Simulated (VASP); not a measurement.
# Al2O3 in VASP: further runs

The runs below take Al2O3 through single point, with r2SCAN+rVV10, PBEsol.

Program: VASP 6.6.1. These are calculated values, not measurements. Logs are shortened: lines on timing, memory, paths and dates and some standing lists are left out, and cuts for length are marked.

**1. The cell of the first run**

The structure is trigonal, space group R-3c (No. 167). The conventional cell has a = 4.752 Å, b = 4.752 Å, c = 12.971 Å, α = 90.00°, β = 90.00°, γ = 120.00°. Within 2.5 Å of Al (site symmetry 3) lie 6 O at 1.85 to 1.97 Å. Within 2.9 Å of O (site symmetry 2) lie 4 Al at 1.85 to 1.97 Å and 12 O at 2.52 to 2.86 Å.

**2. Single point, r2SCAN+rVV10**

Input file POSCAR:

```
Al2O3
1.0
    4.1156040706     -2.3761648979      0.0181179541
    4.1156040706      2.3761648979      0.0181179541
   -2.7627704958      0.0000000000      4.3115785390
Al O
4 6
Direct
    0.1480442343      0.6480441440      0.9441329426
    0.3519558560      0.8519557657      0.5558670574
    0.8519557657      0.3519558560      0.0558670574
    0.6480441440      0.1480442343      0.4441329426
    0.9435992355      0.0564007645      0.2500000000
    0.0564007645      0.9435992355      0.7500000000
    0.4435993881      0.2499999842      0.7500000671
    0.5564006119      0.7500000158      0.2499999329
    0.2499999842      0.4435993881      0.2500000671
    0.7500000158      0.5564006119      0.7499999329
```

Input file INCAR.step1:

```
SYSTEM = Al2O3
PREC = Accurate
ENCUT = 660
ISMEAR = -1
SIGMA = 0.03
LREAL = .False.
LASPH = .True.
NELM = 120
NBANDS = 35
GGA = PE
ALGO = Normal
EDIFF = 1E-5
LWAVE = .True.
LCHARG = .False.
GGA_COMPAT = .False.
```

Input file INCAR.step2:

```
SYSTEM = Al2O3
PREC = Accurate
ENCUT = 660
EDIFF = 1E-6
ISMEAR = -1
SIGMA = 0.03
LREAL = .False.
LASPH = .True.
NELM = 120
ALGO = Normal
ISIF = 2
LWAVE = .False.
LCHARG = .False.
METAGGA = R2SCAN
LMIXTAU = .True.
LUSE_VDW = .True.
IVDW_NL = 2
BPARAM = 11.95
CPARAM = 0.0093
NBANDS = 35
ISTART = 1
GGA_COMPAT = .False.
```

Input file KPOINTS:

```
regular mesh
0
Gamma
  6 6 6
  0 0 0
```

Potentials or basis: VASP PAW PBE potentials, release 64 (Al, O).

Launch:

```bash
$ cat potpaw_PBE.64/Al/POTCAR potpaw_PBE.64/O/POTCAR > POTCAR
$ cp INCAR.step1 INCAR
$ mpirun -np 1 vasp_std > vasp.out
$ cp INCAR.step2 INCAR
$ mpirun -np 1 vasp_std > vasp.out
```

OUTCAR:

```text
SYSTEM = Al2O3
   PREC = Accurate
   ENCUT = 660
   EDIFF = 1E-6
   ISMEAR = -1
   LREAL = .False.
   LASPH = .True.
   NELM = 120
   ISIF = 2
   METAGGA = R2SCAN
   IVDW_NL = 2
   BPARAM = 11.95
   ISTART = 1

 ion  position               nearest neighbor table
   1  0.148  0.648  0.944-   7 1.85  10 1.85   6 1.85   5 1.97   9 1.97   8 1.97   2 2.64   3 2.79
                             3 2.79   3 2.79   2 3.22   2 3.22   2 3.22
   2  0.352  0.852  0.556-  10 1.85   7 1.85   6 1.85   5 1.97   8 1.97   9 1.97   1 2.64   4 2.79
                             4 2.79   4 2.79   1 3.22   1 3.22   1 3.22
   3  0.852  0.352  0.056-   8 1.85   9 1.85   5 1.85   6 1.97  10 1.97   7 1.97   4 2.64   1 2.79
                             1 2.79   1 2.79   4 3.22   4 3.22   4 3.22
   4  0.648  0.148  0.444-   9 1.85   8 1.85   5 1.85   6 1.97   7 1.97  10 1.97   3 2.64   2 2.79
                             2 2.79   2 2.79   3 3.22   3 3.22   3 3.22
   5  0.944  0.056  0.250-   3 1.85   4 1.85   1 1.97   2 1.97
   6  0.056  0.944  0.750-   1 1.85   2 1.85   3 1.97   4 1.97
   7  0.444  0.250  0.750-   1 1.85   2 1.85   4 1.97   3 1.97
   8  0.556  0.750  0.250-   3 1.85   4 1.85   2 1.97   1 1.97
   9  0.250  0.444  0.250-   4 1.85   3 1.85   1 1.97   2 1.97
  10  0.750  0.556  0.750-   2 1.85   1 1.85   3 1.97   4 1.97

  LATTYP: Found a trigonal (rhomboedric) cell.
 ALAT       =     5.1207997447
 COS(alpha) =     0.5693660315

  Lattice vectors:

 A1 = (   1.3528335748,   2.3761648979,   4.3296964931)
 A2 = (  -2.7627704958,   0.0000000000,   4.3115785390)
 A3 = (   1.3528335748,  -2.3761648979,   4.3296964931)

Analysis of symmetry for initial positions (statically):
=====================================================================
 Subroutine PRICEL returns:
 Original cell was already a primitive cell.

 Routine SETGRP: Setting up the symmetry group for a
 trigonal (rhombohedral) supercell.

 Subroutine GETGRP returns: Found 12 space group operations
 (whereof  2 operations were pure point group operations)
 out of a pool of 12 trial point group operations.

The static configuration has the point symmetry S_2 .
 The point group associated with its full space group is D_3d.

Analysis of symmetry for dynamics (positions and initial velocities):
=====================================================================
 Subroutine PRICEL returns:
 Original cell was already a primitive cell.

 Routine SETGRP: Setting up the symmetry group for a
 trigonal (rhombohedral) supercell.
[... 130 lines left out ...]
   POTIM  = 0.5000    time-step for ionic-motion
   TEBEG  =    0.0;   TEEND  =   0.0 temperature during run
   PSTRESS=    0.0 pullay stress
   NELECT =      48.0000    total number of electrons
   NUPDOWN=      -1.0000    fix difference up-down
   EMIN   =  10.00;   EMAX   =-10.00  energy-range for DOS
   EFERMI =   0.00;   METHOD = LEGACY
   ISMEAR =    -1;   SIGMA  =   0.03  broadening in eV -4-tet -1-fermi 0-gaus
   EFERMI_NEDOS =   21; number of points for ismear=-14 and -15
   IALGO  =     38    algorithm
   IMIX   =      4    mixing-type and parameters
     AMIX     =   0.40;   BMIX     =  1.00
     AMIX_MAG =   1.60;   BMIX_MAG =  1.00
  volume/ion in A,a.u.               =       8.46        57.07
  Fermi-wavevector in a.u.,A,eV,Ry     =   1.355466  2.561459 24.997823  1.837288
  Thomas-Fermi vector in A             =   2.482551
   LORBIT       =      0    0 simple, 1 ext, 2 COOP (PROOUT), +10 PAW based schemes
   METAGGA = R2SCAN    functional components
   LHFCALC =     F    Hartree Fock is set to
   AEXX    =    0.0000 exact exchange contribution
   IVDW_NL    =     2    kernel type
   BPARAM     =11.9500
   IVDW    =     0    specifies the selected vdW correction
   LEPSILON=     F    determine dielectric tensor
   LRPA    =     F    only Hartree local field effects (RPA)
 non-spin polarized calculation
  energy-cutoff  :      660.00
  volume of cell :       84.57
 maximum number of plane-waves:      3282
   NGX = 19   NGY = 19   NGZ = 21

 number of electron      48.0000005 magnetization

 Free energy of the ion-electron system (eV)
  ---------------------------------------------------
  ext. energy  EPLUGINS =         0.00000000
  ---------------------------------------------------
  free energy    TOTEN  =       -95.10720492 eV

  energy without entropy =      -95.10720492  energy(sigma->0) =      -95.10720492

 E-fermi :   6.4976     XC(G=0): -12.2991

 val. band max:        5.7842903028   @ k =   0.0000   0.0000   0.0000
 cond. band min:      12.9490780665   @ k =   0.0000   0.0000   0.0000
 fundamental gap:      7.1647877637
 Fermi energy:         6.4975985886

 k-point     1 :       0.0000    0.0000    0.0000
  band No.  band energies     occupation
      1     -14.4637      2.00000
      2     -12.1472      2.00000
      3     -11.8708      2.00000
      4     -11.8708      2.00000
      5     -11.5602      2.00000
      6     -11.5602      2.00000
[... 901 lines left out ...]
     34      20.2947      0.00000
     35      20.5041      0.00000

 [... further k-points ...]

------------------------ aborting loop because EDIFF is reached ----------------------------------------

  FORCE on cell =-STRESS in cart. coord.  units (eV):
  Direction    XX          YY          ZZ          XY          YZ          ZX
  --------------------------------------------------------------------------------------
  -------------------------------------------------------------------------------------
  Total       -0.4189237     -0.4189218     -0.4581135     -0.0000000     -0.0000000      0.0001726
  in kB       -7.9368041     -7.9367680     -8.6792836     -0.0000000     -0.0000000      0.0032698
  external PRESSURE =      -8.1842852 kB  Pullay stress =       0.0000000 kB

 VOLUME and BASIS-vectors are now :
 -----------------------------------------------------------------------------
  energy-cutoff  :      660.00
  volume of cell :       84.57
      direct lattice vectors                 reciprocal lattice vectors
     4.115604071 -2.376164898  0.018117954     0.121147108 -0.210423107  0.077628565
     4.115604071  2.376164898  0.018117954     0.121147108  0.210423107  0.077628565
    -2.762770496  0.000000000  4.311578539    -0.001018160  0.000000000  0.231281200

 POSITION                                       TOTAL-FORCE (eV/Angst)
 -----------------------------------------------------------------------------------
      0.66796      1.18808      4.08513        -0.000088      0.000000      0.020039
      3.41909      1.18808      2.41848         0.000088      0.000000     -0.020039
      4.80048     -1.18808      0.26269         0.000088      0.000000     -0.020039
      2.04935     -1.18808      1.92934        -0.000088      0.000000      0.020039
      3.42491     -2.10813      1.09601        -0.000000     -0.015913     -0.000000
      2.04353      2.10813      3.25180        -0.000000      0.015913     -0.000000
      0.78250     -0.46002      3.24625         0.013781     -0.007957      0.000061
      4.68594      0.46002      1.10156        -0.013781      0.007957     -0.000061
      2.16389      0.46002      1.09046         0.013781      0.007957      0.000061
      3.30455     -0.46002      3.25735        -0.013781     -0.007957     -0.000061
 -----------------------------------------------------------------------------------
    total drift:                               -0.004839      0.001307      0.004395

  FREE ENERGIE OF THE ION-ELECTRON SYSTEM (eV)
  ---------------------------------------------------
  free  energy   TOTEN  =       -95.1072049179 eV

  energy  without entropy=      -95.1072049179  energy(sigma->0) =      -95.10720492
```

Wall time 12 min (1 thread of Oxide Virtual Turin-like, shared host); peak memory 0.57 GiB.

Results:

* Free energy: -95.1072 eV
* Pressure: -0.8 GPa
* Largest force: 0.020 eV/Å
* Band gap on the k mesh: 7.16 eV

Forces in eV/Å, atoms in the order of the input:
```
Al   0.000  0.000  0.020
Al   0.000  0.000 -0.020
Al   0.000  0.000 -0.020
Al   0.000  0.000  0.020
O    0.000 -0.016  0.000
O    0.000  0.016  0.000
O    0.014 -0.008  0.000
O   -0.014  0.008  0.000
O    0.014  0.008  0.000
O   -0.014 -0.008  0.000
```

Levels at points of the mesh, in eV from the valence-band top:
```
           k point  band 20  band 21  band 22  band 23  band 24  band 25  band 26  band 27  band 28  band 29
(0.00, 0.00, 0.00)    -0.53    -0.53    -0.05    -0.05     0.00     7.16    10.11    11.99    12.60    12.60
(0.50, 0.00, 0.00)    -1.36    -0.95    -0.95    -0.30    -0.30    10.43    10.43    10.73    10.73    12.76
(0.50, 0.50, 0.00)    -1.35    -1.07    -0.94    -0.79    -0.27    10.55    10.81    10.90    11.46    12.22
(0.00, 0.00, 0.50)    -2.07    -0.41    -0.41    -0.41    -0.41     9.63     9.63    12.16    12.16    13.73
```

Caveat: the PAW data sets were made with another functional, which shifts forces and pressure a little.

**3. Single point, PBEsol**

This run uses another cell than the first one, of 8.56 Å³/atom.

Input file INCAR:

```
PREC = Accurate ; ENCUT = 600
EDIFF = 1E-6 ; ISMEAR = -1
SIGMA = 0.03 ; LREAL = False
LASPH = True ; NELM = 120
ALGO = Normal ; ISIF = 2
LWAVE = False ; LCHARG = True
GGA = PS ; LELF = True
LVHAR = True ; NBANDS = 35
GGA_COMPAT = False
```

Input file KPOINTS:

```
regular mesh
0
Gamma
  6 6 6
```

Input file POSCAR:

```
Al2O3
1.0
    4.1342197960     -2.3868667878      0.0182116201
    4.1342197960      2.3868667878      0.0182116201
   -2.7752332991      0.0000000000      4.3261958460
Al O
4 6
Direct
    0.1479083752      0.6479259020      0.9437688832
    0.3520740980      0.8520916248      0.5562311168
    0.8520916248      0.3520740980      0.0562311168
    0.6479259020      0.1479083752      0.4437688832
    0.9441506339      0.0558493661      0.2500000000
    0.0558493661      0.9441506339      0.7500000000
    0.4441392798      0.2500004017      0.7500129126
    0.5558607202      0.7499995983      0.2499870874
    0.2500004017      0.4441392798      0.2500129126
    0.7499995983      0.5558607202      0.7499870874
```

Potentials or basis: VASP PAW PBE potentials, release 64 (Al, O).

Launch:

```bash
$ cat potpaw_PBE.64/Al/POTCAR potpaw_PBE.64/O/POTCAR > POTCAR
$ mpirun -np 1 vasp_std > vasp.out
```

Run time: 3.7 min. Hardware: 1 thread of Oxide Virtual Turin-like, shared host; peak memory 0.32 GiB.

It converged, with:

| Property | Result |
| --- | --- |
| Free energy | -78.6824 eV |
| Pressure | -0.2 GPa |
| Largest force | 0.007 eV/Å |
| Band gap on the k mesh | 6.04 eV |

Forces in eV/Å, atoms in the order of the input:
```
Al   0.001 -0.001  0.003
Al  -0.001 -0.001 -0.003
Al  -0.001  0.001 -0.003
Al   0.001  0.001  0.003
O    0.000 -0.006  0.000
O    0.000  0.006  0.000
O    0.006 -0.003  0.000
O   -0.006  0.003  0.000
O    0.006  0.003  0.000
O   -0.006 -0.003  0.000
```

Stress tensor (GPa, compression positive):
```
-0.19  0.00  0.00
 0.00 -0.19  0.00
 0.00  0.00 -0.29
```

Levels at points of the mesh, in eV from the valence-band top:
```tsv
k point	band 22	band 23	band 24	band 25	band 26	band 27
(0.00, 0.00, 0.00)	-0.04	-0.04	0.00	6.04	8.91	10.59
(0.50, 0.00, 0.00)	-0.91	-0.27	-0.27	9.26	9.26	9.48
(0.50, 0.50, 0.00)	-0.91	-0.74	-0.25	9.41	9.55	9.73
(0.00, 0.00, 0.50)	-0.37	-0.37	-0.37	8.48	8.48	10.90
(0.50, 0.00, 0.50)	-0.91	-0.74	-0.25	9.41	9.55	9.73
(0.50, 0.50, 0.50)	-0.91	-0.27	-0.27	9.26	9.26	9.48
```

Caveat: the PAW data sets were made with another functional, which shifts forces and pressure a little.

**4. Single point, r2SCAN+rVV10**

Input file POSCAR:

```
Al2O3
1.0
    4.1156040706     -2.3761648979      0.0181179541
    4.1156040706      2.3761648979      0.0181179541
   -2.7627704958      0.0000000000      4.3115785390
Al O
4 6
Direct
    0.1480442343      0.6480441440      0.9441329426
    0.3519558560      0.8519557657      0.5558670574
    0.8519557657      0.3519558560      0.0558670574
    0.6480441440      0.1480442343      0.4441329426
    0.9435992355      0.0564007645      0.2500000000
    0.0564007645      0.9435992355      0.7500000000
    0.4435993881      0.2499999842      0.7500000671
    0.5564006119      0.7500000158      0.2499999329
    0.2499999842      0.4435993881      0.2500000671
    0.7500000158      0.5564006119      0.7499999329
```

Input file INCAR.step1:

```
ALGO     = Normal         # electronic algorithm
EDIFF    = 1E-5           # SCF threshold, eV
ENCUT    = 660            # plane-wave cutoff, eV
GGA      = PE             # functional
GGA_COMPAT= False        
ISMEAR   = -1             # smearing method
LASPH    = True           # aspherical terms in the spheres
LCHARG   = False          # write CHGCAR
LREAL    = False          # projectors in reciprocal space
LWAVE    = True           # write WAVECAR
NBANDS   = 35             # bands
NELM     = 120            # most SCF steps
PREC     = Accurate       # precision mode
SIGMA    = 0.03           # smearing width, eV
```

Input file INCAR.step2:

```
ALGO     = Normal         # electronic algorithm
BPARAM   = 11.95        
CPARAM   = 0.0093       
EDIFF    = 1E-6           # SCF threshold, eV
ENCUT    = 660            # plane-wave cutoff, eV
GGA_COMPAT= False        
ISIF     = 2              # what is computed and relaxed
ISMEAR   = -1             # smearing method
ISTART   = 1            
IVDW_NL  = 2            
LASPH    = True           # aspherical terms in the spheres
LCHARG   = False          # write CHGCAR
LMIXTAU  = True         
LREAL    = False          # projectors in reciprocal space
LUSE_VDW = True         
LWAVE    = False          # write WAVECAR
METAGGA  = R2SCAN         # meta-GGA
NBANDS   = 35             # bands
NELM     = 120            # most SCF steps
PREC     = Accurate       # precision mode
SIGMA    = 0.03           # smearing width, eV
```

Input file KPOINTS:

```
k-points
0
Gamma
  8 8 8
```

Launch:

```bash
$ cat potpaw_PBE.64/Al/POTCAR potpaw_PBE.64/O/POTCAR > POTCAR
$ cp INCAR.step1 INCAR
$ mpirun -np 1 vasp_std > vasp.out
$ cp INCAR.step2 INCAR
$ mpirun -np 1 vasp_std > vasp.out
```

It took 30 min on 1 thread of Oxide Virtual Turin-like, shared host; peak memory 0.65 GiB.

Results (log left out):

- Free energy: -95.1071 eV
- Pressure: -0.8 GPa
- Largest force: 0.020 eV/Å
- Band gap on the k mesh: 7.16 eV

Forces on the atoms (eV/Å):
```
Al   0.000  0.000  0.020
Al   0.000  0.000 -0.020
Al   0.000  0.000 -0.020
Al   0.000  0.000  0.020
O    0.000 -0.016  0.000
O    0.000  0.016  0.000
O    0.014 -0.008  0.000
O   -0.014  0.008  0.000
O    0.014  0.008  0.000
O   -0.014 -0.008  0.000
```

Levels at points of the mesh, in eV from the valence-band top:
```tsv
k point	band 22	band 23	band 24	band 25	band 26	band 27
(0.00, 0.00, 0.00)	-0.05	-0.05	0.00	7.16	10.11	11.99
(0.50, 0.00, 0.00)	-0.95	-0.30	-0.30	10.43	10.43	10.73
(0.50, 0.50, 0.00)	-0.94	-0.79	-0.27	10.55	10.81	10.90
(0.00, 0.00, 0.50)	-0.41	-0.41	-0.41	9.63	9.63	12.16
```

Caveat: the PAW data sets were made with another functional, which shifts forces and pressure a little. A k mesh can miss the band edges.

**5. Overview**

| level | cell | k mesh | cutoff (eV) | gap on the mesh (eV) | pressure (GPa) | largest force (eV/Å) |
| --- | --- | --- | --- | --- | --- | --- |
| r2SCAN+rVV10 | a = 4.752, b = 4.752, c = 5.121 Å, angles 117.6, 117.6, 60.0°, 10 atoms, atomic positions A | 6 × 6 × 6 | 660 | 7.16 | -0.8 | 0.02 |
| PBEsol | a = 4.774, b = 4.774, c = 5.140 Å, angles 117.7, 117.7, 60.0°, 10 atoms, atomic positions B | 6 × 6 × 6 | 600 | 6.04 | -0.2 | 0.01 |
| r2SCAN+rVV10 | a = 4.752, b = 4.752, c = 5.121 Å, angles 117.6, 117.6, 60.0°, 10 atoms, atomic positions A | 8 × 8 × 8 | 660 | 7.16 | -0.8 | 0.02 |

Alike in all rows: task single point; potentials or basis VASP PAW PBE potentials, release 64 (Al, O); no spin polarisation; smearing fermi-dirac 0.03 eV.

Caveats: the PAW data sets were made with another functional, which shifts forces and pressure a little.

Total energies depend on the potentials used, so only differences within one code and one set of settings carry meaning.
